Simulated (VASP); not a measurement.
# BiP (CsCl type) (Pm-3m) in VASP: relaxation of cell and atoms with LDA

Aim: the relaxation of cell and atoms of BiP (CsCl type) with LDA.

Everything below comes from runs of VASP 6.6.1. Logs are shortened: lines on timing, memory, paths and dates and some standing lists are left out, and cuts for length are marked.

## (1) The cell of the first run

Symmetry: Pm-3m, No. 221, cubic system. Conventional cell: a = 3.294 Å, b = 3.294 Å, c = 3.294 Å, α = 90.00°, β = 90.00°, γ = 90.00°. Within 3.8 Å of Bi (site symmetry m-3m) lie 8 P at 2.85 Å and 6 Bi at 3.29 Å. P (site symmetry m-3m) has 8 Bi at 2.85 Å and 6 P at 3.29 Å within 3.8 Å.

## (2) Relaxation of cell and atoms, LDA, target pressure 24 GPa, at which the enthalpy is minimised

The input, INCAR:

```
PREC     = Accurate       # precision mode
ENCUT    = 500            # plane-wave cutoff, eV
EDIFF    = 1E-7           # SCF threshold, eV
ISMEAR   = -1             # smearing method
SIGMA    = 0.05           # smearing width, eV
LREAL    = F              # projectors in reciprocal space
LASPH    = T              # aspherical terms in the spheres
NELM     = 120            # most SCF steps
ALGO     = Normal         # electronic algorithm
ISIF     = 3              # what is computed and relaxed
LWAVE    = F              # write WAVECAR
LCHARG   = F              # write CHGCAR
GGA      = CA             # functional
IBRION   = 2              # ionic algorithm
NSW      = 32             # ionic steps
EDIFFG   = -0.005         # ionic threshold
PSTRESS  = 240.0        
GGA_COMPAT= F            
NELMIN   = 4
```

The input, KPOINTS:

```
regular mesh
0
Gamma
  13 13 13
```

The input, POSCAR:

```
BiP
1.0
    3.2937489987      0.0000000000      0.0000000000
    0.0000000000      3.2937489987      0.0000000000
    0.0000000000      0.0000000000      3.2937489987
Bi P
1 1
Direct
    0.0000000000      0.0000000000      0.0000000000
    0.5000000000      0.5000000000      0.5000000000
```

Potentials or basis: VASP PAW LDA potentials, release 64 (Bi_d, P).

Run with:

```
$ cat potpaw_LDA.64/Bi_d/POTCAR potpaw_LDA.64/P/POTCAR > POTCAR
$ mpirun -np 1 vasp_std > vasp.out
```

OUTCAR:

```text
PREC = Accurate
   ENCUT = 500
   EDIFF = 1E-7
   ISMEAR = -1
   LREAL = F
   LASPH = T
   NELM = 120
   ISIF = 3
   GGA = CA
   IBRION = 2
   NSW = 32
   EDIFFG = -0.005
   PSTRESS = 240.0
   NELMIN = 4

 ion  position               nearest neighbor table
   1  0.000  0.000  0.000-   2 2.85   2 2.85   2 2.85   2 2.85   2 2.85   2 2.85   2 2.85   2 2.85

   2  0.500  0.500  0.500-   1 2.85   1 2.85   1 2.85   1 2.85   1 2.85   1 2.85   1 2.85   1 2.85

  LATTYP: Found a simple cubic cell.
 ALAT       =     3.2937489987

  Lattice vectors:

 A1 = (   3.2937489987,   0.0000000000,   0.0000000000)
 A2 = (   0.0000000000,   3.2937489987,   0.0000000000)
 A3 = (   0.0000000000,   0.0000000000,   3.2937489987)

Analysis of symmetry for initial positions (statically):
=====================================================================
 Subroutine PRICEL returns:
 Original cell was already a primitive cell.

 Routine SETGRP: Setting up the symmetry group for a
 simple cubic supercell.

 Subroutine GETGRP returns: Found 48 space group operations
 (whereof 48 operations were pure point group operations)
 out of a pool of 48 trial point group operations.

The static configuration has the point symmetry O_h .

Analysis of symmetry for dynamics (positions and initial velocities):
=====================================================================
 Subroutine PRICEL returns:
 Original cell was already a primitive cell.

 Routine SETGRP: Setting up the symmetry group for a
 simple cubic supercell.

 Subroutine GETGRP returns: Found 48 space group operations
 (whereof 48 operations were pure point group operations)
 out of a pool of 48 trial point group operations.

The dynamic configuration has the point symmetry O_h .

 Subroutine INISYM returns: Found 48 space group operations
 (whereof 48 operations are pure point group operations),
 and found     1 'primitive' translations

----------------------------------------------------------------------------------------

                                     Primitive cell

  volume of cell :      35.7332

  direct lattice vectors                    reciprocal lattice vectors
     3.293748999  0.000000000  0.000000000     0.303605405  0.000000000  0.000000000
     0.000000000  3.293748999  0.000000000     0.000000000  0.303605405  0.000000000
     0.000000000  0.000000000  3.293748999     0.000000000  0.000000000  0.303605405

  length of vectors
     3.293748999  3.293748999  3.293748999     0.303605405  0.303605405  0.303605405

  position of ions in fractional coordinates (direct lattice)
     0.000000000  0.000000000  0.000000000
     0.500000000  0.500000000  0.500000000

  ion indices of the primitive-cell ions
   primitive index   ion index
                 1           1
                 2           2

----------------------------------------------------------------------------------------

 KPOINTS: regular mesh

Automatic generation of k-mesh.
 Grid dimensions read from file:
 generate k-points for:   13   13   13

 Generating k-lattice:

  Cartesian coordinates                     Fractional coordinates (reciprocal lattice)
     0.023354262  0.000000000  0.000000000     0.076923077  0.000000000  0.000000000
     0.000000000  0.023354262  0.000000000     0.000000000  0.076923077  0.000000000
     0.000000000  0.000000000  0.023354262     0.000000000  0.000000000  0.076923077

  Length of vectors
     0.023354262  0.023354262  0.023354262

  Shift w.r.t. Gamma in fractional coordinates (k-lattice)
     0.000000000  0.000000000  0.000000000

 Subroutine IBZKPT returns following result:
 ===========================================

 Found     84 irreducible k-points:

 Following reciprocal coordinates:
            Coordinates               Weight
  0.000000  0.000000  0.000000      1.000000
  0.076923  0.000000  0.000000      6.000000
  0.153846  0.000000  0.000000      6.000000
  0.230769  0.000000  0.000000      6.000000
  0.307692  0.000000  0.000000      6.000000
  0.384615  0.000000  0.000000      6.000000
[... 16 lines left out ...]
  0.307692  0.307692  0.000000     12.000000
  0.384615  0.307692  0.000000     24.000000
 [... further k-points ...]
   k-points           NKPTS =     84   k-points in BZ     NKDIM =     84   number of bands    NBANDS=     14
   number of dos      NEDOS =    301   number of ions     NIONS =      2
   total plane-waves  NPLWV =  13824
   dimension x,y,z NGX =    24 NGY =   24 NGZ =   24
   dimension x,y,z NGXF=    48 NGYF=   48 NGZF=   48
   ions per type =               1   1
   NGX,Y,Z   is equivalent  to a cutoff of  12.11, 12.11, 12.11 a.u.
   NGXF,Y,Z  is equivalent  to a cutoff of  24.23, 24.23, 24.23 a.u.
 SYSTEM =  unknown system
   PREC   = accura    normal or accurate (medium, high low for compatibility)
   ISTART =      0    job   : 0-new  1-cont  2-samecut
   ICHARG =      2    charge: 1-file 2-atom 10-const
   ISPIN  =      1    spin polarized calculation?
   LNONCOLLINEAR =      F non collinear calculations
   LSORBIT =      F    spin-orbit coupling
   LASPH  =      T    aspherical Exc in radial PAW
   ENCUT  =  500.0 eV  36.75 Ry    6.06 a.u.   6.01  6.01  6.01*2*pi/ulx,y,z
   NELM   =    120;   NELMIN=  4; NELMDL= -5     # of ELM steps
   EDIFF  = 0.1E-06   stopping-criterion for ELM
   LREAL  =      F    real-space projection
   EDIFFG = -.5E-02   stopping-criterion for IOM
   NSW    =     32    number of steps for IOM
   IBRION =      2    ionic relax: 0-MD 1-quasi-New 2-CG
   NFREE  =      1    steps in history (QN), initial steepest desc. (CG)
   ISIF   =      3    stress and relaxation
   ISYM   =      2    0-nonsym 1-usesym 2-fastsym
   POTIM  = 0.5000    time-step for ionic-motion
   TEBEG  =    0.0;   TEEND  =   0.0 temperature during run
   PSTRESS=  240.0 pullay stress
   NELECT =      20.0000    total number of electrons
   NUPDOWN=      -1.0000    fix difference up-down
   EMIN   =  10.00;   EMAX   =-10.00  energy-range for DOS
   EFERMI =   0.00;   METHOD = LEGACY
   ISMEAR =    -1;   SIGMA  =   0.05  broadening in eV -4-tet -1-fermi 0-gaus
   EFERMI_NEDOS =   21; number of points for ismear=-14 and -15
   IALGO  =     38    algorithm
   IMIX   =      4    mixing-type and parameters
     AMIX     =   0.40;   BMIX     =  1.00
     AMIX_MAG =   1.60;   BMIX_MAG =  1.00
  volume/ion in A,a.u.               =      17.87       120.57
  Fermi-wavevector in a.u.,A,eV,Ry     =   1.349152  2.549528 24.765489  1.820212
  Thomas-Fermi vector in A             =   2.476763
   LORBIT       =      0    0 simple, 1 ext, 2 COOP (PROOUT), +10 PAW based schemes
   GGA     = CA    functional components
   LHFCALC =     F    Hartree Fock is set to
   AEXX    =    0.0000 exact exchange contribution
   IVDW    =     0    specifies the selected vdW correction
   LEPSILON=     F    determine dielectric tensor
   LRPA    =     F    only Hartree local field effects (RPA)
 conjugate gradient relaxation of ions
 non-spin polarized calculation
  energy-cutoff  :      500.00
  volume of cell :       35.73
 maximum number of plane-waves:       926
   NGX = 13   NGY = 13   NGZ = 13

--------------------------------------- Ionic step        1  -------------------------------------------

 number of electron      19.9999993 magnetization

 Free energy of the ion-electron system (eV)
  ---------------------------------------------------
  ext. energy  EPLUGINS =         0.00000000
  ---------------------------------------------------
  free energy    TOTEN  =        -9.36419795 eV

  energy without entropy =       -9.35440011  energy(sigma->0) =       -9.35929903

------------------------ aborting loop because EDIFF is reached ----------------------------------------

  FORCE on cell =-STRESS in cart. coord.  units (eV):
  Direction    XX          YY          ZZ          XY          YZ          ZX
  --------------------------------------------------------------------------------------
  -------------------------------------------------------------------------------------
  Total        5.4020281      5.4020281      5.4020281     -0.0000000     -0.0000000     -0.0000000
  in kB      242.2121473    242.2121473    242.2121473     -0.0000000     -0.0000000     -0.0000000
  external PRESSURE =       2.2121473 kB  Pullay stress =     240.0000000 kB
[... 61 lines left out ...]
  enthalpy is  TOTEN    =        -4.0114243479 eV   P V=        5.3718239923

--------------------------------------- Ionic step        3  -------------------------------------------

 number of electron      19.9999993 magnetization

 Free energy of the ion-electron system (eV)
  ---------------------------------------------------
  ext. energy  EPLUGINS =         0.00000000
  ---------------------------------------------------
  free energy    TOTEN  =        -9.37069930 eV

  energy without entropy =       -9.36087066  energy(sigma->0) =       -9.36578498

 E-fermi :  11.7031     XC(G=0): -12.0885

 val. band max:       11.5962822976   @ k =   0.3846   0.2308   0.0000
 cond. band min:      11.7222845197   @ k =   0.4615   0.2308   0.1538
 fundamental gap:      0.1260022222
 Fermi energy:        11.7030957251

 k-point     1 :       0.0000    0.0000    0.0000
  band No.  band energies     occupation
      1     -11.7488      2.00000
      2     -11.7488      2.00000
      3     -11.4393      2.00000
      4     -11.4393      2.00000
      5     -11.4393      2.00000
      6      -4.7407      2.00000
      7       6.2142      2.00000
      8       9.0551      2.00000
      9       9.0551      2.00000
     10       9.0551      2.00000
     11      14.9307      0.00000
     12      14.9307      0.00000
     13      19.7976      0.00000
     14      19.7976      0.00000
[... 375 lines left out ...]
 k-point    24 :       0.3846    0.3077    0.0000
  band No.  band energies     occupation
      1     -11.6418      2.00000
      2     -11.6193      2.00000
      3     -11.5115      2.00000
      4     -11.4911      2.00000
      5     -11.4260      2.00000
      6      -1.3027      2.00000
      7       1.7394      2.00000
      8       5.3248      2.00000
      9       8.0887      2.00000
     10      11.8766      0.06038
     11      14.4575      0.00000
     12      15.5118      0.00000
     13      16.7841      0.00000
     14      19.4283      0.00000

 [... further k-points ...]

------------------------ aborting loop because EDIFF is reached ----------------------------------------

  FORCE on cell =-STRESS in cart. coord.  units (eV):
  Direction    XX          YY          ZZ          XY          YZ          ZX
  --------------------------------------------------------------------------------------
  -------------------------------------------------------------------------------------
  Total        5.3591455      5.3591455      5.3591455     -0.0000000     -0.0000000      0.0000000
  in kB      239.9991921    239.9991921    239.9991921     -0.0000000     -0.0000000      0.0000000
  external PRESSURE =      -0.0008079 kB  Pullay stress =     240.0000000 kB
[... 17 lines left out ...]
  FREE ENERGIE OF THE ION-ELECTRON SYSTEM (eV)
  ---------------------------------------------------
  free  energy   TOTEN  =        -9.3706992955 eV

  energy  without entropy=       -9.3608706615  energy(sigma->0) =       -9.36578498

  enthalpy is  TOTEN    =        -4.0115357722 eV   P V=        5.3591635233

 reached required accuracy - stopping structural energy minimisation
```

It took 36 s on 1 thread of Intel Xeon 8481C, shared host; peak memory 0.16 GiB.

What came out:

```
Free energy                                                : -9.3707 eV
Relaxed volume                                             : 17.89 Å³/atom
Relaxed cell                                               : a = 3.295 Å, b = 3.295 Å, c = 3.295 Å, α = 90.00°, β = 90.00°, γ = 90.00°
Space group after relaxing (to 0.1 Å)                      : Pm-3m (No. 221)
Energy change on relaxing (the run minimises the enthalpy) : -3.3 meV/atom
Ionic steps                                                : 3
Pressure after relaxing                                    : 24.0 GPa
Band gap on the k mesh                                     : zero (bands 10 and 11 overlap by 4.07 eV)
```

Step by step:
| step | energy change (eV) | largest force (eV/Å) | pressure (GPa) | volume (Å³) |
| --- | --- | --- | --- | --- |
| 1 | 0.0000 | 0.0000 | 24.22 | 35.73 |
| 2 | -0.0191 | 0.0000 | 23.58 | 35.86 |
| 3 | -0.0065 | 0.0000 | 24.00 | 35.78 |

Final structure:
```xyz
2
Lattice="3.2951 0.0000 0.0000 0.0000 3.2951 0.0000 0.0000 0.0000 3.2951" Properties=species:S:1:pos:R:3 pbc="T T T"
Bi    0.0000    0.0000    0.0000
P     1.6475    1.6475    1.6475
```

Caveat: the cell is relaxed towards a set pressure, so the run minimises the enthalpy, not the energy; spin-orbit coupling is left out, which moves the levels of the heavy elements.

The gap in the log of VASP goes by the Fermi energy; the results here count the filled bands.